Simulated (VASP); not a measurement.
Input of a VASP 6.6.1 run:

Contents of INCAR:

```
ALGO     = Normal         # electronic algorithm
EDIFF    = 1E-6           # SCF threshold, eV
ENCUT    = 520            # plane-wave cutoff, eV
GGA      = PS             # functional
GGA_COMPAT= False        
ISIF     = 2              # what is computed and relaxed
ISMEAR   = 0              # smearing method
KPAR     = 2            
LASPH    = True           # aspherical terms in the spheres
LCHARG   = False          # write CHGCAR
LREAL    = Auto         
LWAVE    = False          # write WAVECAR
NBANDS   = 160            # bands
NCORE    = 2            
NELM     = 120            # most SCF steps
PREC     = Accurate       # precision mode
SIGMA    = 0.02           # smearing width, eV
```

KPOINTS

```
k-points
0
Gamma
  2 2 2
```

File POSCAR:

```
Si17O32
1.0
  -10.0895850000      0.0000000000      0.0000000000
    0.0000000000     -8.6670390000      0.0000000000
   -0.2390190000      0.0000000000      8.3166190000
Si O
17 32
Direct
    0.4405054259      0.6871335181      0.7340088562
    0.4536666264      0.3575049103      0.8447864451
    0.4427298985      0.2856919185      0.2162048063
    0.4393577782      0.5994663229      0.3832178677
    0.1988620505      0.2139526544      0.7097487573
    0.2067109053      0.8810213038      0.8606669369
    0.2398851159      0.8060481786      0.2306332658
    0.1990533531      0.1254556487      0.3433838919
    0.9648772147      0.7014484416      0.7047152214
    0.9440881165      0.3682857548      0.8299662399
    0.9615061165      0.3044157295      0.2044578452
    0.9994442651      0.6444050846      0.3283593970
    0.7018296581      0.1875671726      0.7078726343
    0.7113493237      0.8528818204      0.8093563021
    0.7605861770      0.8050696437      0.1831156387
    0.7053269500      0.1340327417      0.3327383399
    0.6665982264      0.5505422325      0.4123209203
    0.4366858130      0.2865675348      0.0229578871
    0.3823671221      0.4424035706      0.2957774067
    0.6830123237      0.6520182960      0.2421527306
    0.3793685075      0.6235173281      0.5677506689
    0.5997846526      0.3226657916      0.7659506826
    0.5939871401      0.7504747584      0.7279725090
    0.4325477397      0.5432405462      0.8598555495
    0.5977914378      0.2565812846      0.2616046256
    0.2265301914      0.8756052673      0.0519974523
    0.1780259812      0.9395837494      0.3498664541
    0.3532982895      0.1442680713      0.2844622316
    0.1707448969      0.1918366815      0.5216273584
    0.3499841585      0.8331608984      0.7843647761
    0.3488999064      0.2752951729      0.7285978833
    0.1723609279      0.0555894579      0.8083197030
    0.3880047059      0.7491725836      0.2764321655
    0.9244555519      0.3261613338      0.0183003454
    0.9496401097      0.4710454170      0.2910287221
    0.1471902548      0.6542211244      0.2492036728
    1.0090006536      0.6661264591      0.5206119217
    0.0983803842      0.3449999475      0.7779287472
    0.0893028534      0.7673819167      0.8037238450
    0.9086308941      0.5478313874      0.7964486530
    0.1046411745      0.2200684686      0.2214885640
    0.7472956825      0.8043627126     -0.0094566073
    0.6928662406      0.9607084957      0.2595114673
    0.8531283268      0.1927291431      0.2901578153
    0.6800182889      0.1318293364      0.5250489412
    0.8450766441      0.8272769974      0.6990756701
    0.8509816852      0.2533166171      0.7278959154
    0.6731735657      0.0347395460      0.8168475675
    0.9113318928      0.7805848110      0.2454256952
```

Potentials or basis: VASP PAW PBE potentials, release 64 (Si, O).

Command:

```bash
$ cat potpaw_PBE.64/Si/POTCAR potpaw_PBE.64/O/POTCAR > POTCAR
$ mpirun -np 4 vasp_std > vasp.out
```

Question: What does it give for the band gap on the k mesh?

Answer: 1.66 eV.

Question: Predict the pressure.

Answer: 0.6 GPa.

Question: Estimate the largest force.

Answer: 0.074 eV/Å.

Forces on the atoms (eV/Å):
```
Si  -0.005 -0.015  0.004
Si  -0.003  0.005  0.008
Si  -0.022  0.013 -0.034
Si  -0.039  0.003 -0.014
Si   0.001 -0.007 -0.018
Si   0.016 -0.019  0.021
Si  -0.024 -0.015 -0.035
Si   0.020 -0.013  0.010
Si  -0.025 -0.013  0.000
Si   0.014 -0.008  0.014
Si   0.005  0.009 -0.004
Si  -0.001  0.013  0.025
Si   0.005 -0.005 -0.011
Si   0.018  0.017  0.000
Si   0.020 -0.033 -0.041
Si   0.017  0.007  0.001
Si   0.007  0.053  0.051
O   -0.005 -0.009  0.002
O    0.012 -0.019  0.007
O    0.019  0.029 -0.006
O    0.028  0.007  0.003
O   -0.011 -0.008 -0.006
O    0.000  0.003 -0.001
O    0.007  0.000  0.022
O   -0.012 -0.002  0.007
O    0.002  0.005  0.007
O    0.025  0.017  0.021
O   -0.003  0.032  0.006
O   -0.002  0.003 -0.003
O   -0.004 -0.028 -0.002
O   -0.008  0.003 -0.004
O    0.005 -0.005 -0.003
O   -0.040 -0.003  0.001
O    0.001  0.003 -0.006
O    0.010 -0.006  0.003
O   -0.013  0.037 -0.022
O    0.002  0.008 -0.015
O   -0.002 -0.020  0.011
O   -0.005 -0.001 -0.002
O    0.020 -0.003  0.006
O   -0.011  0.001 -0.009
O   -0.007 -0.008 -0.006
O    0.001  0.007 -0.005
O    0.002  0.003  0.000
O    0.008 -0.001  0.009
O   -0.009 -0.020 -0.018
O   -0.010 -0.003 -0.006
O    0.010 -0.009  0.023
O   -0.011 -0.005  0.009
```

Caveat: the PAW data sets were made with another functional, which shifts forces and pressure a little.

The PBEsol single point behind this (49 atoms in its input) took 4 min on 4 MPI ranks of Intel Xeon 6975P-C (Granite Rapids). The host was shared with other jobs, which can slow a run.
